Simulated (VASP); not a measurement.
Runs of VASP 6.6.1 on Hf2Pd2Se2Br2O3. It takes space group Cm (No. 8, monoclinic). Conventional cell: a = 15.354 Å, b = 3.419 Å, c = 13.208 Å, α = 90.00°, β = 107.63°, γ = 90.00°. Within 2.6 Å of Hf (site symmetry m) lie 3 O at 1.97 to 2.13 Å. Within 2.5 Å of Hf (site symmetry m) lie 3 O at 1.87 to 2.09 Å. Within 3.0 Å of Pd (site symmetry m) lie 2 O at 2.23 Å and 2 Se at 2.41 Å. Pd (site symmetry m) has 4 Se at 2.42 to 2.60 Å and 3 Pd at 3.20 to 3.42 Å within 3.5 Å. Within 3.2 Å of Se (site symmetry m) lie 2 Pd at 2.42 Å and 1 Hf at 2.76 Å. Within 3.2 Å of Se (site symmetry m) lie 4 Pd at 2.41 to 2.60 Å and 1 O at 3.11 Å. Br (site symmetry m) has 3 Hf at 2.82 to 3.06 Å and 3 O at 3.21 to 3.22 Å and 4 Br at 3.42 to 3.79 Å and 2 Se at 3.49 Å within 3.8 Å. Within 3.8 Å of Br (site symmetry m) lie 2 Hf at 2.73 Å and 3 O at 3.15 to 3.71 Å and 1 Pd at 3.40 Å and 4 Br at 3.42 to 3.79 Å. 

| level | k mesh | grid for exact exchange (PRECFOCK) | share of exact exchange | screening parameter | gap on the mesh (eV) | pressure (GPa) | largest force (eV/Å) |
| --- | --- | --- | --- | --- | --- | --- | --- |
| HSE06 | 4 × 4 × 1 | Fast | 0.25 | 0.2079 1/Å | 1.77 | -2.3 | 0.83 |
| PBE0 | 4 × 4 × 1 | Fast | 0.25 | - | 2.49 | -2.3 | 0.84 |
| PBE | 13 × 13 × 4 | - | - | - | (b) | -0.4 | 0.14 |
| PBEsol | 8 × 8 × 2 | - | - | - | 0.80 | -2.8 | 0.47 |
| PBE | 11 × 11 × 3 | - | - | - | 0.63 | -0.4 | 0.14 |
| r2SCAN0 | 4 × 4 × 1 | Fast | 0.25 | - | 2.64 | -3.1 | 1.16 |
| B3LYP | 4 × 4 × 1 | Fast | 0.2 | - | (a) | (c) | 0.62 |
| r2SCANh | 4 × 4 × 1 | Fast | 0.1 | - | 1.67 | -2.4 | 0.86 |

Alike in all rows: task single point; potentials or basis VASP PAW PBE potentials, release 64 (Hf_pv, Pd, Se, Br, O); no spin polarisation; cell as given; cutoff (eV) 520; smearing fermi-dirac 0.05 eV.

**Question.** Fill in the values left out.

**Answer.** (a) 2.17; (b) 0.70; (c) 0.3.

Caveats: some runs use coarse meshes; spin-orbit coupling is left out, which moves the levels of the heavy elements; the PAW data sets were made with another functional, which shifts forces and pressure a little (at least some runs).

A k mesh can miss the band edges, and the runs leave out spin-orbit coupling on Br, Hf, Pd, Se.

Wall times with 11 atoms in the input: PBE0 single point, 32 min on 4 MPI ranks; r2SCANh single point, 36 min on 4 MPI ranks; PBE single point (2 runs), 31 to 55 min each on 4 MPI ranks; PBEsol single point, 58 min on one MPI rank; HSE06 single point, 66 min on 4 MPI ranks; B3LYP single point, 69 min on 4 MPI ranks; r2SCAN0 single point, 80 min on 4 MPI ranks. They ran on various AMD EPYC and Intel Xeon processors. Launch command of the longest: `mpirun -np 4 vasp_std > vasp.out`. The times give a sense of scale, and aren't a controlled comparison. The hosts were shared with other jobs.
